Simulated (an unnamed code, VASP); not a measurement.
**Si: VASP beside the unnamed code**

The input INCAR:

```
PREC = Accurate ; ENCUT = 600
EDIFF = 1E-6 ; ISMEAR = 0
SIGMA = 0.1 ; LREAL = F
LASPH = T ; NELM = 100
ALGO = Normal ; ISIF = 3
LWAVE = F ; LCHARG = F
GGA = PE ; IBRION = 2
NSW = 100 ; EDIFFG = -0.01
```

Contents of KPOINTS:

```
Automatic mesh
0
Gamma
  22 22 22
```

POSCAR

```
Si
1.0
    2.5303151018      0.0000000000      0.0000000000
    0.0000000000      2.5303151018      0.0000000000
    0.0000000000      0.0000000000      2.5303151018
Si
1
Direct
    0.0000000000      0.0000000000      0.0000000000
```

Input for the unnamed code:

```yaml
crystal:
  lattice:
    - [2.5303151018, 0.0, 0.0]
    - [0.0, 2.5303151018, 0.0]
    - [0.0, 0.0, 2.5303151018]
  atoms:
    - { symbol: Si, position: [0.0, 0.0, 0.0] }
basis:
  ecutwfc: 420
kpoints:
  mp_grid: { grid: [22, 22, 22] }
hamiltonian:
  xc: pbe
scf:
  occupations: { method: gaussian, width: 0.1 }
output:
  forces: true
  stress: true
  eigenvalues: true
  write_density: true
  write_potential: true
  elf: true
  volumetric_format: npy
relax:
  adjacent_minimum: "off"
  f_tol: 0.01
  max_steps: 80
  cell: { stress_tol: 0.05 }
```

Alike in both runs: task relaxation of cell and atoms; functional PBE; k mesh 22 × 22 × 22; occupations gaussian, width 0.1 eV; no spin polarisation.

```csv
,VASP,unnamed code
version,VASP 6.6.1,unnamed code
potentials or method,"VASP PAW PBE potentials, release 64 (Si)","scalar-relativistic, plane waves, PAW"
plane-wave cutoff (eV),600,420
valence electrons in the cell,4,4
```

VASP gave:

```
gap on the k mesh at the Fermi level, each at its own relaxed structure (eV)  : none
relaxed volume (Å³/atom)                                                      : 16.25
relaxed length of the cell vector where the two differ most in proportion (Å) : 2.533
```

**Question.** Which values does the unnamed code return?

**Answer.** gap on the k mesh at the Fermi level, each at its own relaxed structure (eV): none; relaxed volume (Å³/atom): 16.24; relaxed length of the cell vector where the two differ most in proportion (Å): 2.532.

A gap of «none» marks a metal or a gap that the smearing closes.

Time and hardware:

|  | VASP | unnamed code |
| --- | --- | --- |
| wall time | not given | 28 s |
| run on | 1 core | 1 thread |
| processor | Intel Xeon Platinum 8259CL (Skylake/Cascade Lake) | Intel Xeon at 2.5 GHz (Skylake/Cascade Lake) |
| launch command | `mpirun -np 1 vasp_std > vasp.out` | `dft run input.yaml --threads 1 --pin off --max-ram 2560MiB --backend cpu --events-out ev --progress --plain --runs-dir out` |

Each run was timed once on a host shared with other jobs, which can slow it. The unnamed code's time covers its whole relaxation, of 4 steps. The unnamed code was a development build.
